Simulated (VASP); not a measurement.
A run of VASP 6.6.1 is set up as follows.

Contents of INCAR:

```
ALGO = Normal ; EDIFF = 1E-6
ENCUT = 500 ; GGA = PE
GGA_COMPAT = False ; ISIF = 2
ISMEAR = 0 ; LASPH = True
LCHARG = False ; LMAXMIX = 6
LREAL = False ; LWAVE = False
NBANDS = 36 ; NELM = 200
PREC = Accurate ; SIGMA = 0.1
```

KPOINTS

```
k-points
0
Gamma
  10 10 4
```

POSCAR

```
ErTl3Br
1.0
    4.2357121211      0.0000000000      0.0000000000
    0.0000000000      4.2357121211      0.0000000000
    0.0000000000      0.0000000000      9.5174984556
Er Tl Br
1 3 1
Direct
    0.0000000000      0.0000000000      0.0000000000
    0.5000000000      0.5000000000      0.1698972856
    0.5000000000      0.5000000000      0.8301027144
    0.5000000000      0.5000000000      0.5000000000
    0.0000000000      0.0000000000      0.5000000000
```

Potentials or basis: VASP PAW PBE potentials, release 64 (Er_3, Tl_d, Br), 4f in core.

Command:

```bash
$ cat potpaw_PBE.64/Er_3/POTCAR potpaw_PBE.64/Tl_d/POTCAR potpaw_PBE.64/Br/POTCAR > POTCAR
$ mpirun -np 1 vasp_std > vasp.out
```

(1) What does it give for the band gap on the k mesh?

(2) Predict the largest force.

(3) Predict the pressure.

Results:

(1) zero (an odd number of electrons rules out a gap without spin polarisation).

(2) 0.009 eV/Å.

(3) 0.0 GPa.

Caveat: spin-orbit coupling is left out, which moves the levels of the heavy elements; the 4f electrons are frozen in the core, so they carry no moment and show no levels; the run has no spin polarisation.

The PBE single point behind this (5 atoms in its input) took 4.2 min (wall time) on one MPI rank of Intel Xeon Platinum 8259CL (Skylake/Cascade Lake). The host was shared with other jobs, which can slow a run.
